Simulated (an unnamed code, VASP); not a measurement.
## CdS: VASP beside the unnamed code

```
CELL_PARAMETERS angstrom
0.00000 2.87825 2.87825
2.87825 0.00000 2.87825
2.87825 2.87825 0.00000
ATOMIC_POSITIONS crystal
Cd 0.00000 0.00000 0.00000
S 0.25000 0.25000 0.25000
```

Alike in both runs: task single point; functional LDA; k mesh 8 × 8 × 8; occupations gaussian, width 0.02 eV; no spin polarisation.

|  | VASP | unnamed code |
| --- | --- | --- |
| version | VASP 6.6.1 | unnamed code |
| potentials or method | VASP PAW LDA potentials, release 64 (Cd, S), cutoff 500 eV | scalar-relativistic, plane waves, PAW |
| valence electrons in the cell | 18 | 26 |

```csv
,VASP,unnamed code,unnamed code less VASP
gap on the k mesh at the Fermi level (eV),0.98,0.95,-0.030
least direct gap on the mesh (eV),0.98,0.95,-0.030
pressure (GPa),0.6,0.0,-0.54
```

LDA's correlation is that of Perdew and Zunger in VASP and of Perdew and Wang (1992) in the unnamed code. VASP's potentials hold 18 valence electrons a cell and the unnamed code's 26, so a difference there can come from the potentials and not from the codes.

How long it took:

|  | VASP | unnamed code |
| --- | --- | --- |
| wall time | not given | 1.9 s |
| run on | 1 core | 4 threads |
| processor | Intel Xeon Platinum 8488C (Sapphire Rapids) | AMD EPYC 7R43 (Zen 3) |
| launch command | `mpirun -np 1 vasp_std > vasp.out` | `dft run input.yaml --threads 4 --pin off --max-ram 12288MiB --backend cpu --events-out ev --progress --plain --runs-dir out` |

Each run was timed once on a shared host, so it is rough. A time includes anything else that the run computed. The unnamed code was a development build.
